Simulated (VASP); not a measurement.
Here is a VASP 6.6.1 calculation.

The input INCAR:

```
SYSTEM = Lu
  ALGO = Normal
  EDIFF = 1E-6
  ENCUT = 520
  GGA = CA
  ISIF = 2
  ISMEAR = -1
  LASPH = .TRUE.
  LCHARG = .FALSE.
  LREAL = .FALSE.
  LWAVE = .FALSE.
  NBANDS = 58
  NELM = 80
  PREC = Accurate
  SIGMA = 0.05
```

Contents of KPOINTS:

```
k-points
0
G
  5 5 5
  0 0 0
```

POSCAR

```
Lu
1.0
    4.6682757507      0.0000000000      0.0000000000
    0.0000000000      4.6682757507      0.0000000000
    0.0000000000      0.0000000000      4.6682757507
Lu
4
Direct
    0.0000000000      0.0000000000      0.0000000000
    0.0000000000      0.5000000000      0.5000000000
    0.5000000000      0.0000000000      0.5000000000
    0.5000000000      0.5000000000      0.0000000000
```

Potentials or basis: VASP PAW PBE potentials, release 64 (Lu).

Launch:

```sh
$ cat potpaw_PBE.64/Lu/POTCAR > POTCAR
$ mpirun -np 1 vasp_std > vasp.out
```

Task: Predict the pressure.

Result: 0.2 GPa.

Task: Estimate the band gap on the k mesh.

Result: Zero (bands 50 and 51 overlap by 1.73 eV).

Caveat: the PAW data sets were made with another functional, which shifts forces and pressure a little; spin-orbit coupling is left out, which moves the levels of the heavy elements.

Run time: the LDA single point behind this (4 atoms in its input) took 74 s of wall time on one MPI rank of Intel Xeon (Emerald Rapids). The host was shared with other jobs, which can slow a run.
